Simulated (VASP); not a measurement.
Input of a VASP 6.6.1 run:

The input INCAR:

```
SYSTEM = Sn2HBr3
ALGO     = Normal         ! electronic algorithm
EDIFF    = 1E-6           ! SCF threshold, eV
ENCUT    = 500            ! plane-wave cutoff, eV
GGA      = PE             ! functional
GGA_COMPAT= .FALSE.      
ISIF     = 2              ! what is computed and relaxed
ISMEAR   = 0              ! smearing method
LASPH    = .TRUE.         ! aspherical terms in the spheres
LCHARG   = .FALSE.        ! write CHGCAR
LREAL    = .FALSE.        ! projectors in reciprocal space
LWAVE    = .FALSE.        ! write WAVECAR
NBANDS   = 34             ! bands
NELM     = 120            ! most SCF steps
PREC     = Accurate       ! precision mode
SIGMA    = 0.15           ! smearing width, eV
```

KPOINTS

```
k-points
0
G
  3 3 2
  0 0 0
```

Contents of POSCAR:

```
Sn2HBr3
1.0
    5.1417385501     -0.0000000031      0.0000000000
   -2.5708692724      4.4528762056      0.0000000000
    0.0000000000      0.0000000000      6.7179154185
Sn H Br
2 1 3
Direct
    0.3333333333      0.6666666667      0.2496394510
    0.3333333333      0.6666666667      0.7503605490
    0.6666666667      0.3333333333      0.0000000000
    0.6666666667      0.3333333333      0.5000000000
    0.0000000000      0.0000000000      0.0000000000
    0.0000000000      0.0000000000      0.5000000000
```

Potentials or basis: VASP PAW PBE potentials, release 64 (Sn_d, H, Br).

The run is started by

```bash
$ cat potpaw_PBE.64/Sn_d/POTCAR potpaw_PBE.64/H/POTCAR potpaw_PBE.64/Br/POTCAR > POTCAR
$ mpirun -np 1 vasp_std > vasp.out
```

**Question.** Predict the band gap on the k mesh.

**Answer.** Zero (bands 25 and 26 overlap by 0.23 eV).

**Question.** Estimate the largest force.

**Answer.** 0.057 eV/Å.

**Question.** What does it give for the pressure?

**Answer.** 0.6 GPa.

Forces on the atoms (eV/Å):
```
Sn   0.000  0.000 -0.057
Sn   0.000  0.000  0.057
H    0.000  0.000  0.000
Br   0.000  0.000  0.000
Br   0.000  0.000  0.000
Br   0.000  0.000  0.000
```

Caveat: the k points lie up to 0.47 Å⁻¹ apart; semilocal functionals underestimate gaps, and a narrow one can read as zero; spin-orbit coupling is left out, which moves the levels of the heavy elements.

The PBE single point behind this (6 atoms in its input) needed 45 s of wall time on one MPI rank of Intel Xeon 8481C. The host was shared with other jobs, which can slow a run.
